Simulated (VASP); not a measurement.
MgGa15N15 (a cell with a defect), 31 atoms in the cell. The cell holds a defect, 31 atoms: a = 6.437 Å, b = 6.437 Å, c = 10.487 Å, α = 90.00°, β = 90.00°, γ = 120.00°. 

| Item | Value |
| --- | --- |
| Program | VASP 6.6.1 |
| Task | single point |
| Functional | PBE |
| Potentials or basis | VASP PAW PBE potentials, release 64 (Ga_d, N, Mg) |
| Cutoff | 520 eV |
| k mesh | 1 × 1 × 1, shifted |
| Occupations | gaussian, width 0.01 eV |
| Spin | no spin polarisation |
| Dipole correction | no |
| Charge | 2 |
| Further INCAR settings | LREAL = Auto; ALGO = Normal; EDIFF = 1e-06; NBANDS = 157; NELECT = 270.0 |

Potentials or basis: VASP PAW PBE potentials, release 64 (Ga_d, N, Mg).

Launch:

```sh
$ cat potpaw_PBE.64/Ga_d/POTCAR potpaw_PBE.64/N/POTCAR potpaw_PBE.64/Mg/POTCAR > POTCAR
$ mpirun -np 1 vasp_std > vasp.out
```

Hardware: 1 thread of AMD EPYC 7R43 64-Core Processor (Zen 3) (shared host).

How long does it take, and how much memory?

Run time: 24 min on 1 thread of AMD EPYC 7R43 64-Core Processor (Zen 3), on a shared host, peak memory 0.51 GiB. Counts: scf iterations 20, k points 6.
